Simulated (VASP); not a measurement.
# As in VASP: single point with PBE

Aim: the single point of As with PBE.

Program: VASP 6.6.1. These are calculated values, not measurements. Logs are shortened: lines on timing, memory, paths and dates and some standing lists are left out, and cuts for length are marked.

## Step 1: The cell of the first run

The cell holds a sheet with vacuum, 2 atoms: a = 3.605 Å, b = 3.605 Å, c = 26.600 Å, α = 90.00°, β = 90.00°, γ = 120.00°.

## Step 2: Single point, PBE

File INCAR:

```
SYSTEM = As
ALGO     = Normal         ! electronic algorithm
DIPOL    = 0.5 0.5 0.289
EDIFF    = 1E-6           ! SCF threshold, eV
ENCUT    = 400            ! plane-wave cutoff, eV
GGA      = PE             ! functional
GGA_COMPAT= .FALSE.      
IDIPOL   = 3            
ISIF     = 2              ! what is computed and relaxed
ISMEAR   = 0              ! smearing method
LASPH    = .TRUE.         ! aspherical terms in the spheres
LCHARG   = .FALSE.        ! write CHGCAR
LDIPOL   = .TRUE.       
LREAL    = .FALSE.        ! projectors in reciprocal space
LWAVE    = .FALSE.        ! write WAVECAR
NBANDS   = 12             ! bands
NELM     = 120            ! most SCF steps
NELMDL   = -8           
PREC     = Accurate       ! precision mode
SIGMA    = 0.03           ! smearing width, eV
```

File KPOINTS:

```
k-points
0
G
  12 12 1
  0 0 0
```

File POSCAR:

```
As
1.0
    3.6048451547      0.0000000000      0.0000000000
   -1.8024225773      3.1218874807      0.0000000000
    0.0000000000      0.0000000000     26.6000000028
As
2
Direct
    0.3333333333      0.6666666667      0.2633235159
    0.6666666667      0.3333333333      0.3156238525
```

Potentials or basis: VASP PAW PBE potentials, release 64 (As).

On the command line:

```sh
$ cat potpaw_PBE.64/As/POTCAR > POTCAR
$ mpirun -np 1 vasp_std > vasp.out
```

OUTCAR:

```text
SYSTEM = As
   EDIFF = 1E-6
   ENCUT = 400
   GGA = PE
   ISIF = 2
   ISMEAR = 0
   LASPH = .TRUE.
   LREAL = .FALSE.
   NELM = 120
   NELMDL = -8
   PREC = Accurate

 ion  position               nearest neighbor table
   1  0.333  0.667  0.263-   2 2.50   2 2.50   2 2.50
   2  0.667  0.333  0.316-   1 2.50   1 2.50   1 2.50

  LATTYP: Found a hexagonal cell.
 ALAT       =     3.6048451547
 C/A-ratio  =     7.3789577253

  Lattice vectors:

 A1 = (   3.6048451547,   0.0000000000,   0.0000000000)
 A2 = (  -1.8024225773,   3.1218874807,   0.0000000000)
 A3 = (   0.0000000000,   0.0000000000,  26.6000000028)

Analysis of symmetry for initial positions (statically):
=====================================================================
 Subroutine PRICEL returns:
 Original cell was already a primitive cell.

 Routine SETGRP: Setting up the symmetry group for a
 hexagonal supercell.

 Subroutine GETGRP returns: Found 12 space group operations
 (whereof  6 operations were pure point group operations)
 out of a pool of 24 trial point group operations.

The static configuration has the point symmetry C_3v.
 The point group associated with its full space group is D_3d.

Analysis of symmetry for dynamics (positions and initial velocities):
=====================================================================
 Subroutine PRICEL returns:
 Original cell was already a primitive cell.

 Routine SETGRP: Setting up the symmetry group for a
 hexagonal supercell.

 Subroutine GETGRP returns: Found 12 space group operations
 (whereof  6 operations were pure point group operations)
 out of a pool of 24 trial point group operations.

The dynamic configuration has the point symmetry C_3v.
 The point group associated with its full space group is D_3d.

 Subroutine INISYM returns: Found 12 space group operations
 (whereof  6 operations are pure point group operations),
 and found     1 'primitive' translations

----------------------------------------------------------------------------------------

                                     Primitive cell

  volume of cell :     299.3543

  direct lattice vectors                    reciprocal lattice vectors
     3.604845155  0.000000000  0.000000000     0.277404426  0.160159520  0.000000000
    -1.802422577  3.121887481  0.000000000     0.000000000  0.320319040  0.000000000
     0.000000000  0.000000000 26.600000003     0.000000000  0.000000000  0.037593985

  length of vectors
     3.604845155  3.604845155 26.600000003     0.320319040  0.320319040  0.037593985

  position of ions in fractional coordinates (direct lattice)
     0.333333333  0.666666667  0.263323516
     0.666666667  0.333333333  0.315623853

  ion indices of the primitive-cell ions
   primitive index   ion index
                 1           1
                 2           2

----------------------------------------------------------------------------------------

 KPOINTS: k-points

Automatic generation of k-mesh.
 Grid dimensions read from file:
 generate k-points for:   12   12    1

 Generating k-lattice:

  Cartesian coordinates                     Fractional coordinates (reciprocal lattice)
     0.023117035  0.013346627  0.000000000     0.083333333 -0.000000000  0.000000000
     0.000000000  0.026693253  0.000000000     0.000000000  0.083333333  0.000000000
     0.000000000  0.000000000  0.037593985     0.000000000  0.000000000  1.000000000

  Length of vectors
     0.026693253  0.026693253  0.037593985

  Shift w.r.t. Gamma in fractional coordinates (k-lattice)
     0.000000000  0.000000000  0.000000000

 Subroutine IBZKPT returns following result:
 ===========================================

 Found     19 irreducible k-points:

 Following reciprocal coordinates:
            Coordinates               Weight
  0.000000  0.000000  0.000000      1.000000
  0.083333  0.000000  0.000000      6.000000
  0.166667  0.000000  0.000000      6.000000
  0.250000  0.000000  0.000000      6.000000
  0.333333  0.000000  0.000000      6.000000
  0.416667  0.000000  0.000000      6.000000
[... 11 lines left out ...]
  0.333333  0.250000  0.000000     12.000000
  0.333333  0.333333  0.000000      2.000000
   k-points           NKPTS =     19   k-points in BZ     NKDIM =     19   number of bands    NBANDS=     12
   number of dos      NEDOS =    301   number of ions     NIONS =      2
   total plane-waves  NPLWV = 103680
   dimension x,y,z NGX =    24 NGY =   24 NGZ =  180
   dimension x,y,z NGXF=    48 NGYF=   48 NGZF=  360
   ions per type =               2
   NGX,Y,Z   is equivalent  to a cutoff of  11.07, 11.07, 11.25 a.u.
   NGXF,Y,Z  is equivalent  to a cutoff of  22.14, 22.14, 22.50 a.u.
 SYSTEM =  As
   PREC   = accura    normal or accurate (medium, high low for compatibility)
   ISTART =      0    job   : 0-new  1-cont  2-samecut
   ICHARG =      2    charge: 1-file 2-atom 10-const
   ISPIN  =      1    spin polarized calculation?
   LNONCOLLINEAR =      F non collinear calculations
   LSORBIT =      F    spin-orbit coupling
   LASPH  =      T    aspherical Exc in radial PAW
   ENCUT  =  400.0 eV  29.40 Ry    5.42 a.u.   5.88  5.88 43.38*2*pi/ulx,y,z
   NELM   =    120;   NELMIN=  2; NELMDL= -8     # of ELM steps
   EDIFF  = 0.1E-05   stopping-criterion for ELM
   LREAL  =      F    real-space projection
   EDIFFG = 0.1E-04   stopping-criterion for IOM
   NSW    =      0    number of steps for IOM
   IBRION =     -1    ionic relax: 0-MD 1-quasi-New 2-CG
   NFREE  =      0    steps in history (QN), initial steepest desc. (CG)
   ISIF   =      2    stress and relaxation
   ISYM   =      2    0-nonsym 1-usesym 2-fastsym
   POTIM  = 0.5000    time-step for ionic-motion
   TEBEG  =    0.0;   TEEND  =   0.0 temperature during run
   PSTRESS=    0.0 pullay stress
   NELECT =      10.0000    total number of electrons
   NUPDOWN=      -1.0000    fix difference up-down
   EMIN   =  10.00;   EMAX   =-10.00  energy-range for DOS
   EFERMI =   0.00;   METHOD = LEGACY
   ISMEAR =     0;   SIGMA  =   0.03  broadening in eV -4-tet -1-fermi 0-gaus
   EFERMI_NEDOS =   21; number of points for ismear=-14 and -15
   IALGO  =     38    algorithm
   IMIX   =      4    mixing-type and parameters
     AMIX     =   0.40;   BMIX     =  1.00
     AMIX_MAG =   1.60;   BMIX_MAG =  1.00
  volume/ion in A,a.u.               =     149.68      1010.07
  Fermi-wavevector in a.u.,A,eV,Ry     =   0.527246  0.996350  3.782256  0.277988
  Thomas-Fermi vector in A             =   1.548319
   LORBIT       =      0    0 simple, 1 ext, 2 COOP (PROOUT), +10 PAW based schemes
   GGA     = PE    functional components
   LHFCALC =     F    Hartree Fock is set to
   AEXX    =    0.0000 exact exchange contribution
   IVDW    =     0    specifies the selected vdW correction
   LEPSILON=     F    determine dielectric tensor
   LRPA    =     F    only Hartree local field effects (RPA)
 non-spin polarized calculation
 Gauss-broadening in eV      SIGMA  =   0.03
  energy-cutoff  :      400.00
  volume of cell :      299.35
 maximum number of plane-waves:      5474
 NGX is ok and might be reduce to    24

 number of electron      10.0000000 magnetization

 dipolmoment           0.000000      0.000000     -0.000004 electrons x Angstroem

 number of electron       9.9999997 magnetization

 dipolmoment           0.000000      0.000000      0.000002 electrons x Angstroem

 Free energy of the ion-electron system (eV)
  ---------------------------------------------------
  ext. energy  EPLUGINS =         0.00000000
  ---------------------------------------------------
  free energy    TOTEN  =        -9.33312274 eV

  energy without entropy =       -9.33312274  energy(sigma->0) =       -9.33312274

 E-fermi :  -3.8050     XC(G=0):  -1.9800

 val. band max:       -3.9746268647   @ k =   0.0000   0.0000   0.0000
 cond. band min:      -2.3395180933   @ k =   0.3333   0.0000   0.0000
 fundamental gap:      1.6351087713
 Fermi energy:        -3.8050121698

 k-point     1 :       0.0000    0.0000    0.0000
  band No.  band energies     occupation
      1     -17.4416      2.00000
      2     -11.1113      2.00000
      3      -4.4908      2.00000
      4      -3.9746      2.00000
      5      -3.9746      2.00000
      6      -2.0277      0.00000
      7      -0.4625      0.00000
      8      -0.4625      0.00000
      9       0.8994      0.00000
     10       1.1464      0.00000
     11       1.5559      0.00000
     12       1.8449      0.00000

 k-point     2 :       0.0833    0.0000    0.0000
  band No.  band energies     occupation
      1     -17.3495      2.00000
      2     -11.0995      2.00000
      3      -4.8659      2.00000
      4      -4.4465      2.00000
      5      -4.1805      2.00000
      6      -1.4026      0.00000
      7      -0.5730      0.00000
      8      -0.2510      0.00000
      9       1.0293      0.00000
     10       1.2568      0.00000
     11       1.6631      0.00000
     12       1.9546      0.00000

 k-point     3 :       0.1667    0.0000    0.0000
  band No.  band energies     occupation
      1     -17.0758      2.00000
      2     -11.1125      2.00000
      3      -6.1792      2.00000
      4      -4.6374      2.00000
      5      -4.3522      2.00000
      6      -1.7051      0.00000
      7       0.1132      0.00000
      8       0.1665      0.00000
      9       1.3597      0.00000
     10       1.5920      0.00000
     11       1.9795      0.00000
     12       2.2743      0.00000
[... 211 lines left out ...]
 k-point    18 :       0.3333    0.2500    0.0000
  band No.  band energies     occupation
      1     -14.5271      2.00000
      2     -13.3057      2.00000
      3      -8.0965      2.00000
      4      -6.4042      2.00000
      5      -5.4952      2.00000
      6      -1.6917      0.00000
      7       0.1491      0.00000
      8       0.7178      0.00000
      9       3.7736      0.00000
     10       4.3969      0.00000
     11       4.6090      0.00000
     12       5.0798      0.00000

 k-point    19 :       0.3333    0.3333    0.0000
  band No.  band energies     occupation
      1     -13.9012      2.00000
      2     -13.9012      2.00000
      3      -8.3264      2.00000
      4      -5.9311      2.00000
      5      -5.9311      2.00000
      6      -1.9348      0.00000
      7       0.6249      0.00000
      8       0.6249      0.00000
      9       4.1238      0.00000
     10       4.9427      0.00000
     11       4.9427      0.00000
     12       5.7318      0.00000

------------------------ aborting loop because EDIFF is reached ----------------------------------------

 vacuum level on the upper side and lower side of the slab       (xc-potential included)        -0.007        -0.007

  FORCE on cell =-STRESS in cart. coord.  units (eV):
  Direction    XX          YY          ZZ          XY          YZ          ZX
  --------------------------------------------------------------------------------------
  -------------------------------------------------------------------------------------
  Total        0.0745534      0.0745534      0.1120002      0.0000000      0.0000000     -0.0000000
  in kB        0.3990182      0.3990182      0.5994376      0.0000000      0.0000000     -0.0000000
  external PRESSURE =       0.4658247 kB  Pullay stress =       0.0000000 kB

 VOLUME and BASIS-vectors are now :
 -----------------------------------------------------------------------------
  energy-cutoff  :      400.00
  volume of cell :      299.35
      direct lattice vectors                 reciprocal lattice vectors
     3.604845155  0.000000000  0.000000000     0.277404426  0.160159520  0.000000000
    -1.802422577  3.121887481  0.000000000     0.000000000  0.320319040  0.000000000
     0.000000000  0.000000000 26.600000003     0.000000000  0.000000000  0.037593985

 POSITION                                       TOTAL-FORCE (eV/Angst)
 -----------------------------------------------------------------------------------
     -0.00000      2.08126      7.00441         0.000000      0.000000     -0.085255
      1.80242      1.04063      8.39559        -0.000000      0.000000      0.085255
 -----------------------------------------------------------------------------------
    total drift:                                0.000000     -0.000000      0.000005

  FREE ENERGIE OF THE ION-ELECTRON SYSTEM (eV)
  ---------------------------------------------------
  free  energy   TOTEN  =        -9.3331227389 eV

  energy  without entropy=       -9.3331227389  energy(sigma->0) =       -9.33312274

 vacuum level on the upper side and lower side of the slab         1.407         1.407
```

It took 80 s on 1 thread of Intel Xeon (Emerald Rapids), shared host; peak memory 0.3 GiB.

Results:

```yaml
Free_energy: -9.3331 eV
Largest_force: 0.085 eV/Å
Band_gap_on_the_k_mesh: 1.64 eV (least direct gap 1.95 eV)
```

Forces on the atoms (eV/Å):
```
As   0.000  0.000 -0.085
As   0.000  0.000  0.085
```
